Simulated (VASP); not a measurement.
Wanted: the native input for a VASP 6.6.1 run.

| Quantity | Value |
| --- | --- |
| Task | single point |
| Functional | PBEsol |
| Potentials or basis | VASP PAW PBE potentials, release 64 (Si, Ta_pv) |
| Cutoff | 400 eV |
| k mesh | 7 × 7 × 1 |
| Occupations | gaussian, width 0.1 eV |
| Spin | no spin polarisation |
| Dipole correction | yes |
| Further INCAR settings | ALGO = Normal; EDIFF = 1e-06; NBANDS = 93; NELMDL = -8 |

The structure of Ta2Si lies in POSCAR:

```
Ta2Si
1.0
    5.0179442176      0.0000000000      0.0000000000
    1.2654370604      4.8557628873      0.0000000000
    0.0000000000      0.0000000000     26.3456033429
Si Ta
6 12
Direct
    0.6996842428      0.6737447651      0.2835198071
    0.4745861011      0.5073643879      0.3540970893
    0.2927225152      0.2975998000      0.4332494432
    0.0955106575      0.0926937266      0.5063676745
    0.8832730662      0.8981584637      0.5807536291
    0.6797375330      0.7108023255      0.6603685519
    0.8414981705      0.1322828652      0.3093482651
    0.3594505688      0.0346051579      0.3479240072
    0.9526054968      0.6352205609      0.3712708147
    0.8213251403      0.1601735561      0.4191106981
    0.4407674450      0.7576071306      0.4450185786
    0.9558432338      0.6299840884      0.4938345290
    0.5583812726      0.2351921211      0.5199327755
    0.4248317732      0.7515307423      0.5683378057
    0.0344943530      0.3642782018      0.5932928703
    0.5579412732      0.2462328112      0.6443352555
    0.1530433954      0.8256779053      0.6644878745
    0.0655497744      0.3380974027      0.6986665594
```

These files were run (other wordings do the same):

INCAR

```
PREC = Accurate
ENCUT = 400
EDIFF = 1E-6
ISMEAR = 0
SIGMA = 0.1
LREAL = F
LASPH = T
NELM = 120
ALGO = Normal
ISIF = 2
LWAVE = F
LCHARG = F
LDIPOL = T
IDIPOL = 3
DIPOL = 0.5 0.5 0.494
GGA = PS
NBANDS = 93
GGA_COMPAT = F
NELMDL = -8
```

KPOINTS

```
Automatic mesh
0
Gamma
  7 7 1
```

Potentials or basis: VASP PAW PBE potentials, release 64 (Si, Ta_pv).

Run with:

```sh
$ cat potpaw_PBE.64/Si/POTCAR potpaw_PBE.64/Ta_pv/POTCAR > POTCAR
$ mpirun -np 1 vasp_std > vasp.out
```

It gave:

```
Largest force          : 0.021 eV/Å
Band gap on the k mesh : zero (bands 78 and 79 overlap by 0.12 eV)
```

Caveat: the PAW data sets were made with another functional, which shifts forces and pressure a little; spin-orbit coupling is left out, which moves the levels of the heavy elements.

Run time: 67 min on 1 thread of Oxide Virtual Turin-like Processor (shared host), peak memory 0.91 GiB.
